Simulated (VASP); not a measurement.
# HgTe (Pm-3m) in VASP: a series of runs

HgTe is run at these levels: PBE, HSE06, PBEsol, PBE-based screened hybrid with 10 % exact exchange; tasks: single point.

Everything below comes from runs of VASP 6.6.1. Logs are shortened: lines on timing, memory, paths and dates and some standing lists are left out, and cuts for length are marked.

## (1) The cell of the first run

It takes space group Pm-3m (No. 221, cubic). The conventional cell has a = 3.790 Å, b = 3.790 Å, c = 3.790 Å, α = 90.00°, β = 90.00°, γ = 90.00°. Within 4.3 Å of Hg (site symmetry m-3m) lie 8 Te at 3.28 Å and 6 Hg at 3.79 Å. Within 4.3 Å of Te (site symmetry m-3m) lie 8 Hg at 3.28 Å and 6 Te at 3.79 Å.

## (2) Single point, PBE

INCAR reads:

```
SYSTEM = HgTe
  PREC = Accurate
  ENCUT = 500
  EDIFF = 1E-6
  ISMEAR = 1
  SIGMA = 0.001
  LREAL = .FALSE.
  LASPH = .TRUE.
  NELM = 120
  ALGO = Normal
  ISIF = 2
  LWAVE = .FALSE.
  LCHARG = .FALSE.
  GGA = PE
  NBANDS = 16
  GGA_COMPAT = .FALSE.
```

KPOINTS reads:

```
regular mesh
0
G
  4 4 4
  0 0 0
```

POSCAR reads:

```
HgTe
1.0
    3.7903382814      0.0000000000      0.0000000000
    0.0000000000      3.7903382814      0.0000000000
    0.0000000000      0.0000000000      3.7903382814
Hg Te
1 1
Direct
    0.0000000000      0.0000000000      0.0000000000
    0.5000000000      0.5000000000      0.5000000000
```

Potentials or basis: VASP PAW PBE potentials, release 64 (Hg, Te).

Run with:

```
$ cat potpaw_PBE.64/Hg/POTCAR potpaw_PBE.64/Te/POTCAR > POTCAR
$ mpirun -np 1 vasp_std > vasp.out
```

OUTCAR:

```text
SYSTEM = HgTe
   PREC = Accurate
   ENCUT = 500
   EDIFF = 1E-6
   ISMEAR = 1
   LREAL = .FALSE.
   LASPH = .TRUE.
   NELM = 120
   ISIF = 2
   GGA = PE

 ion  position               nearest neighbor table
   1  0.000  0.000  0.000-   2 3.28   2 3.28   2 3.28   2 3.28   2 3.28   2 3.28   2 3.28   2 3.28

   2  0.500  0.500  0.500-   1 3.28   1 3.28   1 3.28   1 3.28   1 3.28   1 3.28   1 3.28   1 3.28

  LATTYP: Found a simple cubic cell.
 ALAT       =     3.7903382814

  Lattice vectors:

 A1 = (   3.7903382814,   0.0000000000,   0.0000000000)
 A2 = (   0.0000000000,   3.7903382814,   0.0000000000)
 A3 = (   0.0000000000,   0.0000000000,   3.7903382814)

Analysis of symmetry for initial positions (statically):
=====================================================================
 Subroutine PRICEL returns:
 Original cell was already a primitive cell.

 Routine SETGRP: Setting up the symmetry group for a
 simple cubic supercell.

 Subroutine GETGRP returns: Found 48 space group operations
 (whereof 48 operations were pure point group operations)
 out of a pool of 48 trial point group operations.

The static configuration has the point symmetry O_h .

Analysis of symmetry for dynamics (positions and initial velocities):
=====================================================================
 Subroutine PRICEL returns:
 Original cell was already a primitive cell.

 Routine SETGRP: Setting up the symmetry group for a
 simple cubic supercell.

 Subroutine GETGRP returns: Found 48 space group operations
 (whereof 48 operations were pure point group operations)
 out of a pool of 48 trial point group operations.

The dynamic configuration has the point symmetry O_h .

 Subroutine INISYM returns: Found 48 space group operations
 (whereof 48 operations are pure point group operations),
 and found     1 'primitive' translations

----------------------------------------------------------------------------------------

                                     Primitive cell

  volume of cell :      54.4545

  direct lattice vectors                    reciprocal lattice vectors
     3.790338281  0.000000000  0.000000000     0.263828694  0.000000000  0.000000000
     0.000000000  3.790338281  0.000000000     0.000000000  0.263828694  0.000000000
     0.000000000  0.000000000  3.790338281     0.000000000  0.000000000  0.263828694

  length of vectors
     3.790338281  3.790338281  3.790338281     0.263828694  0.263828694  0.263828694

  position of ions in fractional coordinates (direct lattice)
     0.000000000  0.000000000  0.000000000
     0.500000000  0.500000000  0.500000000

  ion indices of the primitive-cell ions
   primitive index   ion index
                 1           1
                 2           2

----------------------------------------------------------------------------------------

 KPOINTS: regular mesh

Automatic generation of k-mesh.
 Grid dimensions read from file:
 generate k-points for:    4    4    4

 Generating k-lattice:

  Cartesian coordinates                     Fractional coordinates (reciprocal lattice)
     0.065957174  0.000000000  0.000000000     0.250000000  0.000000000  0.000000000
     0.000000000  0.065957174  0.000000000     0.000000000  0.250000000  0.000000000
     0.000000000  0.000000000  0.065957174     0.000000000  0.000000000  0.250000000

  Length of vectors
     0.065957174  0.065957174  0.065957174

  Shift w.r.t. Gamma in fractional coordinates (k-lattice)
     0.000000000  0.000000000  0.000000000

 Subroutine IBZKPT returns following result:
 ===========================================

 Found     10 irreducible k-points:

 Following reciprocal coordinates:
            Coordinates               Weight
  0.000000  0.000000  0.000000      1.000000
  0.250000  0.000000  0.000000      6.000000
  0.500000  0.000000  0.000000      3.000000
  0.250000  0.250000  0.000000     12.000000
  0.500000  0.250000  0.000000     12.000000
  0.500000  0.500000  0.000000      3.000000
  0.250000  0.250000  0.250000      8.000000
  0.500000  0.250000  0.250000     12.000000
  0.500000  0.500000  0.250000      6.000000
  0.500000  0.500000  0.500000      1.000000
   k-points           NKPTS =     10   k-points in BZ     NKDIM =     10   number of bands    NBANDS=     16
   number of dos      NEDOS =    301   number of ions     NIONS =      2
   total plane-waves  NPLWV =  21952
   dimension x,y,z NGX =    28 NGY =   28 NGZ =   28
   dimension x,y,z NGXF=    56 NGYF=   56 NGZF=   56
   ions per type =               1   1
   NGX,Y,Z   is equivalent  to a cutoff of  12.28, 12.28, 12.28 a.u.
   NGXF,Y,Z  is equivalent  to a cutoff of  24.56, 24.56, 24.56 a.u.
 SYSTEM =  HgTe
   PREC   = accura    normal or accurate (medium, high low for compatibility)
   ISTART =      0    job   : 0-new  1-cont  2-samecut
   ICHARG =      2    charge: 1-file 2-atom 10-const
   ISPIN  =      1    spin polarized calculation?
   LNONCOLLINEAR =      F non collinear calculations
   LSORBIT =      F    spin-orbit coupling
   LASPH  =      T    aspherical Exc in radial PAW
   ENCUT  =  500.0 eV  36.75 Ry    6.06 a.u.   6.91  6.91  6.91*2*pi/ulx,y,z
   NELM   =    120;   NELMIN=  2; NELMDL= -5     # of ELM steps
   EDIFF  = 0.1E-05   stopping-criterion for ELM
   LREAL  =      F    real-space projection
   EDIFFG = 0.1E-04   stopping-criterion for IOM
   NSW    =      0    number of steps for IOM
   IBRION =     -1    ionic relax: 0-MD 1-quasi-New 2-CG
   NFREE  =      0    steps in history (QN), initial steepest desc. (CG)
   ISIF   =      2    stress and relaxation
   ISYM   =      2    0-nonsym 1-usesym 2-fastsym
   POTIM  = 0.5000    time-step for ionic-motion
   TEBEG  =    0.0;   TEEND  =   0.0 temperature during run
   PSTRESS=    0.0 pullay stress
   NELECT =      18.0000    total number of electrons
   NUPDOWN=      -1.0000    fix difference up-down
   EMIN   =  10.00;   EMAX   =-10.00  energy-range for DOS
   EFERMI =   0.00;   METHOD = LEGACY
   ISMEAR =     1;   SIGMA  =   0.00  broadening in eV -4-tet -1-fermi 0-gaus
   EFERMI_NEDOS =   21; number of points for ismear=-14 and -15
   IALGO  =     38    algorithm
   IMIX   =      4    mixing-type and parameters
     AMIX     =   0.40;   BMIX     =  1.00
     AMIX_MAG =   1.60;   BMIX_MAG =  1.00
  volume/ion in A,a.u.               =      27.23       183.74
  Fermi-wavevector in a.u.,A,eV,Ry     =   1.131934  2.139045 17.432793  1.281274
  Thomas-Fermi vector in A             =   2.268634
   LORBIT       =      0    0 simple, 1 ext, 2 COOP (PROOUT), +10 PAW based schemes
   GGA     = PE    functional components
   LHFCALC =     F    Hartree Fock is set to
   AEXX    =    0.0000 exact exchange contribution
   IVDW    =     0    specifies the selected vdW correction
   LEPSILON=     F    determine dielectric tensor
   LRPA    =     F    only Hartree local field effects (RPA)
 non-spin polarized calculation
 Methfessel and Paxton  Order N= 1 SIGMA  =   0.00
  energy-cutoff  :      500.00
  volume of cell :       54.45
 maximum number of plane-waves:      1406
 NGX is ok and might be reduce to    28

 number of electron      18.0000002 magnetization

 Free energy of the ion-electron system (eV)
  ---------------------------------------------------
  ext. energy  EPLUGINS =         0.00000000
  ---------------------------------------------------
  free energy    TOTEN  =        -2.79534175 eV

  energy without entropy =       -2.79531471  energy(sigma->0) =       -2.79533274

 E-fermi :   4.7092     XC(G=0): -10.2129

 val. band max:        4.7087849492   @ k =   0.5000   0.2500   0.0000
 cond. band min:       4.9170144539   @ k =   0.2500   0.2500   0.0000
 fundamental gap:      0.2082295047
 Fermi energy:         4.7092215761

 k-point     1 :       0.0000    0.0000    0.0000
  band No.  band energies     occupation
      1      -7.5117      2.00000
      2      -1.6265      2.00000
      3      -1.6265      2.00000
      4      -1.1491      2.00000
      5      -1.1491      2.00000
      6      -1.1491      2.00000
[... 8 lines left out ...]
     15      14.5631      0.00000
     16      17.9814      0.00000

 k-point     2 :       0.2500    0.0000    0.0000
  band No.  band energies     occupation
      1      -7.0801      2.00000
      2      -1.6083      2.00000
      3      -1.5953      2.00000
      4      -1.3158      2.00000
      5      -1.3158      2.00000
      6      -1.1405      2.00000
[... 8 lines left out ...]
     15      13.8652      0.00000
     16      16.0705      0.00000

 k-point     3 :       0.5000    0.0000    0.0000
  band No.  band energies     occupation
      1      -6.4886      2.00000
      2      -2.2020      2.00000
      3      -1.5637      2.00000
      4      -1.4644      2.00000
      5      -1.4644      2.00000
      6      -1.1318      2.00000
[... 8 lines left out ...]
     15      14.8771      0.00000
     16      17.7846      0.00000

 k-point     4 :       0.2500    0.2500    0.0000
  band No.  band energies     occupation
      1      -6.7196      2.00000
      2      -1.6605      2.00000
      3      -1.3850      2.00000
      4      -1.3764      2.00000
      5      -1.3075      2.00000
      6      -1.2308      2.00000
[... 8 lines left out ...]
     15      14.4823      0.00000
     16      15.5100      0.00000

 k-point     5 :       0.5000    0.2500    0.0000
  band No.  band energies     occupation
      1      -6.2640      2.00000
      2      -1.7209      2.00000
      3      -1.3891      2.00000
      4      -1.3614      2.00000
      5      -1.3212      2.00000
      6      -1.2234      2.00000
[... 8 lines left out ...]
     15      15.7613      0.00000
     16      16.7460      0.00000

 k-point     6 :       0.5000    0.5000    0.0000
  band No.  band energies     occupation
      1      -6.0119      2.00000
      2      -1.4856      2.00000
      3      -1.3116      2.00000
      4      -1.3116      2.00000
      5      -0.9155      2.00000
      6      -0.8985      2.00000
[... 8 lines left out ...]
     15      14.7516      0.00000
     16      14.7516      0.00000

 k-point     7 :       0.2500    0.2500    0.2500
  band No.  band energies     occupation
      1      -6.3891      2.00000
      2      -1.5439      2.00000
      3      -1.5439      2.00000
      4      -1.2836      2.00000
      5      -1.2836      2.00000
      6      -1.2123      2.00000
[... 8 lines left out ...]
     15      14.1712      0.00000
     16      16.0753      0.00000

 k-point     8 :       0.5000    0.2500    0.2500
  band No.  band energies     occupation
      1      -5.9798      2.00000
      2      -1.7237      2.00000
      3      -1.6269      2.00000
      4      -1.2731      2.00000
      5      -1.1499      2.00000
      6      -1.1081      2.00000
[... 8 lines left out ...]
     15      15.3866      0.00000
     16      16.7989      0.00000

 k-point     9 :       0.5000    0.5000    0.2500
  band No.  band energies     occupation
      1      -5.6396      2.00000
      2      -1.7326      2.00000
      3      -1.7326      2.00000
      4      -1.3555      2.00000
      5      -1.1920      2.00000
      6      -0.9100      2.00000
[... 8 lines left out ...]
     15      18.6023      0.00000
     16      18.6023      0.00000

 k-point    10 :       0.5000    0.5000    0.5000
  band No.  band energies     occupation
      1      -5.1315      2.00000
      2      -2.0091      2.00000
      3      -2.0091      2.00000
      4      -2.0091      2.00000
      5      -0.9044      2.00000
      6      -0.9044      2.00000
[... 8 lines left out ...]
     15      21.1483      0.00000
     16      21.1553      0.00000

------------------------ aborting loop because EDIFF is reached ----------------------------------------

  FORCE on cell =-STRESS in cart. coord.  units (eV):
  Direction    XX          YY          ZZ          XY          YZ          ZX
  --------------------------------------------------------------------------------------
  -------------------------------------------------------------------------------------
  Total        0.2448381      0.2448381      0.2448381      0.0000000      0.0000000      0.0000000
  in kB        7.2037019      7.2037019      7.2037019      0.0000000      0.0000000      0.0000000
  external PRESSURE =       7.2037019 kB  Pullay stress =       0.0000000 kB

 VOLUME and BASIS-vectors are now :
 -----------------------------------------------------------------------------
  energy-cutoff  :      500.00
  volume of cell :       54.45
      direct lattice vectors                 reciprocal lattice vectors
     3.790338281  0.000000000  0.000000000     0.263828694  0.000000000  0.000000000
     0.000000000  3.790338281  0.000000000     0.000000000  0.263828694  0.000000000
     0.000000000  0.000000000  3.790338281     0.000000000  0.000000000  0.263828694

 POSITION                                       TOTAL-FORCE (eV/Angst)
 -----------------------------------------------------------------------------------
      0.00000      0.00000      0.00000         0.000000      0.000000      0.000000
      1.89517      1.89517      1.89517         0.000000      0.000000      0.000000
 -----------------------------------------------------------------------------------
    total drift:                               -0.000000      0.000000     -0.000000

  FREE ENERGIE OF THE ION-ELECTRON SYSTEM (eV)
  ---------------------------------------------------
  free  energy   TOTEN  =        -2.7953417516 eV

  energy  without entropy=       -2.7953147063  energy(sigma->0) =       -2.79533274
```

Wall time 9 s (1 thread of Intel Xeon 8481C, shared host); peak memory 0.16 GiB.

Results:

```
Free energy            : -2.7953 eV
Pressure               : 0.7 GPa
Band gap on the k mesh : zero (bands 9 and 10 overlap by 1.55 eV)
```

Caveat: the k points lie up to 0.41 Å⁻¹ apart, too coarse for converged energies and pressures of a metal; the structure was generated, so it needn't be the stable form of HgTe; spin-orbit coupling is left out, which moves the levels of the heavy elements.

## (3) Single point, HSE06

POSCAR is that of step 2.

INCAR.step1 reads:

```
SYSTEM = HgTe
PREC     = Accurate       ! precision mode
ENCUT    = 400            ! plane-wave cutoff, eV
EDIFF    = 1E-5           ! SCF threshold, eV
ISMEAR   = 0              ! smearing method
SIGMA    = 0.001          ! smearing width, eV
LREAL    = .FALSE.        ! projectors in reciprocal space
LASPH    = .TRUE.         ! aspherical terms in the spheres
NELM     = 120            ! most SCF steps
ALGO     = Normal         ! electronic algorithm
ISIF     = 2              ! what is computed and relaxed
LWAVE    = .TRUE.         ! write WAVECAR
LCHARG   = .FALSE.        ! write CHGCAR
GGA      = PE             ! functional
NBANDS   = 16             ! bands
GGA_COMPAT= .FALSE.
```

INCAR.step2 reads:

```
SYSTEM = HgTe
PREC     = Accurate       ! precision mode
ENCUT    = 400            ! plane-wave cutoff, eV
EDIFF    = 1E-6           ! SCF threshold, eV
ISMEAR   = 0              ! smearing method
SIGMA    = 0.001          ! smearing width, eV
LREAL    = .FALSE.        ! projectors in reciprocal space
LASPH    = .TRUE.         ! aspherical terms in the spheres
NELM     = 120            ! most SCF steps
ALGO     = Normal         ! electronic algorithm
ISIF     = 2              ! what is computed and relaxed
LWAVE    = .FALSE.        ! write WAVECAR
LCHARG   = .FALSE.        ! write CHGCAR
GGA      = PE             ! functional
LHFCALC  = .TRUE.         ! exact exchange
HFSCREEN = 0.2079         ! screening, 1/A
PRECFOCK = Normal       
ISTART   = 1            
NBANDS   = 16             ! bands
GGA_COMPAT= .FALSE.
```

KPOINTS reads:

```
Automatic mesh
0
G
  4 4 4
  0 0 0
```

Potentials or basis: VASP PAW PBE potentials, release 64 (Hg, Te).

Run with:

```
$ cat potpaw_PBE.64/Hg/POTCAR potpaw_PBE.64/Te/POTCAR > POTCAR
$ cp INCAR.step1 INCAR
$ mpirun -np 1 vasp_std > vasp.out
$ cp INCAR.step2 INCAR
$ mpirun -np 1 vasp_std > vasp.out
```

Wall time 8.6 min (1 thread of Intel Xeon 8481C, shared host); peak memory 0.27 GiB.

Results (log left out):

```
Free energy            : -3.5552 eV
Pressure               : -1.3 GPa
Band gap on the k mesh : zero (bands 9 and 10 overlap by 1.76 eV)
```

Levels at points of the mesh, in eV from the Fermi level:
```
           k point  band 5  band 6  band 7  band 8  band 9  band 10  band 11  band 12  band 13  band 14
(0.00, 0.00, 0.00)   -7.26   -7.26   -2.07   -1.14   -1.14    -1.14     6.08     6.08    10.75    10.75
(0.50, 0.00, 0.00)   -7.57   -7.24   -6.27    0.61    0.61     2.99     3.44     6.25     6.25     6.40
(0.50, 0.50, 0.00)   -7.02   -6.93   -4.72   -4.72   -2.93     0.67     7.51     7.51     8.12     9.24
(0.50, 0.50, 0.50)   -7.00   -7.00   -2.02   -2.02   -2.02    -0.88     1.55     1.55     1.55    17.46
```

Caveat: the k points lie up to 0.41 Å⁻¹ apart, too coarse for converged energies and pressures of a metal; the structure was generated, so it needn't be the stable form of HgTe; the PAW data sets were made with another functional, which shifts forces and pressure a little; spin-orbit coupling is left out, which moves the levels of the heavy elements.

## (4) Single point, PBEsol

INCAR reads:

```
SYSTEM = HgTe
PREC = Accurate
ENCUT = 500
EDIFF = 1E-6
ISMEAR = -1
SIGMA = 0.02
LREAL = .FALSE.
LASPH = .TRUE.
NELM = 120
ALGO = Normal
ISIF = 2
LWAVE = .FALSE.
LCHARG = .FALSE.
GGA = PS
NBANDS = 16
GGA_COMPAT = .FALSE.
```

KPOINTS is that of step 3.

POSCAR is that of step 3.

Run with:

```
$ cat potpaw_PBE.64/Hg/POTCAR potpaw_PBE.64/Te/POTCAR > POTCAR
$ mpirun -np 1 vasp_std > vasp.out
```

Wall time 7.2 s (1 thread of Intel Xeon 8481C, shared host); peak memory 0.16 GiB.

Results (log left out):

| Quantity | Value |
| --- | --- |
| Free energy | -3.6449 eV |
| Pressure | -2.8 GPa |
| Band gap on the k mesh | zero (bands 9 and 10 overlap by 1.60 eV) |

Levels at points of the mesh, in eV from the Fermi level:
```
           k point  band 5  band 6  band 7  band 8  band 9  band 10  band 11  band 12  band 13  band 14
(0.00, 0.00, 0.00)   -5.83   -5.83   -2.08   -0.86   -0.86    -0.86     5.70     5.70     9.81     9.81
(0.50, 0.00, 0.00)   -6.15   -5.81   -5.13    0.69    0.69     2.57     3.11     5.75     5.75     5.98
(0.50, 0.50, 0.00)   -5.59   -5.58   -4.03   -4.03   -2.66     0.65     6.80     6.80     7.68     8.44
(0.50, 0.50, 0.50)   -5.58   -5.58   -1.44   -1.44   -1.44    -0.92     1.34     1.34     1.34    16.39
```

Caveat: the k points lie up to 0.41 Å⁻¹ apart, too coarse for converged energies and pressures of a metal; the structure was generated, so it needn't be the stable form of HgTe; the PAW data sets were made with another functional, which shifts forces and pressure a little; spin-orbit coupling is left out, which moves the levels of the heavy elements.

[end of part 1 of 2]

The gap in the log of VASP goes by the Fermi energy; the results here count the filled bands.